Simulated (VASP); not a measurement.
TlPdN:

```
Tl Pd N
1.0
     2.34485   -2.69756    0.00000
     2.34485    2.69756    0.00000
     0.00000    0.00000    5.01098
Tl Pd N
1 1 1
Direct
  0.00000 0.00000 0.00000
  0.00000 0.00000 0.50000
  0.50000 0.50000 0.50000
```

The cell was generated, and may not be a known phase.

```yaml
Program: VASP 6.6.1
Task: relaxation of cell and atoms
Functional: PBE
Potentials_or_basis: VASP PAW PBE potentials, release 64 (Tl_d, Pd, N)
Cutoff: 600 eV
k_mesh: 4 × 4 × 3
Occupations: gaussian, width 0.15 eV
Spin: no spin polarisation
```

At the start: pressure -5.3 GPa; volume 21.13 Å³/atom.

Where does the relaxation end?

Over 11 steps the energy falls by 581.4 meV/atom and the volume is 18.82 Å³/atom (-10.9 %); space group Cmmm (No. 65, to 0.1 Å) before and after.

Step by step:
| step | energy change (eV) | largest force (eV/Å) | pressure (GPa) | volume (Å³) |
| --- | --- | --- | --- | --- |
| 1 | 0.0000 | 0.0000 | -5.34 | 63.39 |
| 2 | -1.4082 | 0.0000 | -4.44 | 56.40 |
| 3 | -1.3124 | 0.0000 | 18.48 | 49.79 |
| 4 | -1.6505 | 0.0000 | 1.01 | 53.88 |
| 5 | -1.6667 | 0.0000 | 4.74 | 52.67 |
| 6 | -1.6698 | 0.0000 | 3.96 | 52.91 |
| 7 | -1.7266 | 0.0000 | -1.29 | 56.27 |
| 8 | -1.7266 | 0.0000 | -1.34 | 56.31 |
| 9 | -1.7414 | 0.0000 | 0.42 | 56.24 |
| 10 | -1.7416 | 0.0000 | 0.23 | 56.25 |
| 11 | -1.7442 | 0.0000 | -0.16 | 56.47 |

Final structure:
```xyz
3
Lattice="1.9707 -2.3400 0.0000 1.9707 2.3400 0.0000 0.0000 0.0000 6.1224" Properties=species:S:1:pos:R:3 pbc="T T T"
Tl    0.0000    0.0000    0.0000
Pd    0.0000    0.0000    3.0612
N     1.9707    0.0000    3.0612
```

Caveat: the k points lie up to 0.52 Å⁻¹ apart in the final cell, too coarse for converged energies and pressures of a metal; a cell axis changed by over 15 % at a fixed basis, so the end point is rough.

Timing: the PBE cell relaxation behind this (3 atoms in its input) took 2.6 min of wall time on one MPI rank of Intel Xeon 8481C. Launch command: `mpirun -np 1 vasp_std > vasp.out`. The host was shared with other jobs, which can slow a run.
